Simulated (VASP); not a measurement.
Input of a VASP 6.6.1 run:

Contents of INCAR:

```
SYSTEM = Pt4Se8S
ALGO     = Normal         ! electronic algorithm
EDIFF    = 1E-6           ! SCF threshold, eV
ENCUT    = 400            ! plane-wave cutoff, eV
GGA      = PE             ! functional
GGA_COMPAT= .FALSE.      
ISIF     = 2              ! what is computed and relaxed
ISMEAR   = 0              ! smearing method
ISPIN    = 2              ! spin polarisation
LASPH    = .TRUE.         ! aspherical terms in the spheres
LCHARG   = .FALSE.        ! write CHGCAR
LMAXMIX  = 4              ! l up to which the mixer works
LORBIT   = 11             ! projections on sites
LREAL    = .FALSE.        ! projectors in reciprocal space
LWAVE    = .FALSE.        ! write WAVECAR
MAGMOM   = 0 0 0 0 0 0 0 0 0 0 0 0 0 ! initial moments
NBANDS   = 63             ! bands
NELM     = 200            ! most SCF steps
NELMDL   = -8           
PREC     = Accurate       ! precision mode
SIGMA    = 0.02           ! smearing width, eV
```

Contents of KPOINTS:

```
k-points
0
G
  2 2 1
  0 0 0
```

File POSCAR:

```
Pt4Se8S
1.0
    7.5000000000      0.0000000000      0.0000000000
   -3.7500000000      6.4951910000      0.0000000000
    0.0000000000      0.0000000000     14.9000000000
Pt Se S
4 8 1
Direct
    0.0161059739      0.0267818144      0.1359787919
   -0.0067182783      0.5151554435      0.1647285235
    0.4951251299      0.0150734597      0.1643965772
    0.4944449464      0.5163450929      0.1640197987
    0.3080850473      0.1724991613      0.2414986577
    0.1696458899      0.3761355132      0.0705535570
    0.3297108291      0.6831312582      0.2529267114
    0.1703558970      0.8306080606      0.0707564430
    0.8146391847      0.1968949027      0.2619048993
    0.6583121547      0.3473648427      0.0754473154
    0.8136846560      0.6545909120      0.2612545638
    0.6674883959      0.8521549251      0.0738186577
    0.7453043259      0.3961398518      0.3613733557
```

Potentials or basis: VASP PAW PBE potentials, release 64 (Pt, Se, S).

Command:

```console
$ cat potpaw_PBE.64/Pt/POTCAR potpaw_PBE.64/Se/POTCAR potpaw_PBE.64/S/POTCAR > POTCAR
$ mpirun -np 1 vasp_std > vasp.out
```

(1) Estimate the band gap on the k mesh.

(2) What does it give for the largest force?

Results:

(1) zero (filled and empty bands overlap).

(2) 0.175 eV/Å.

Caveat: the k points lie up to 0.48 Å⁻¹ apart; there is no dipole correction, which matters where the two faces differ; spin-orbit coupling is left out, which moves the levels of the heavy elements.

Run time: the PBE single point behind this (13 atoms in its input) took 12 min of wall time on one MPI rank of virtual AMD Turin. The host was shared with other jobs.
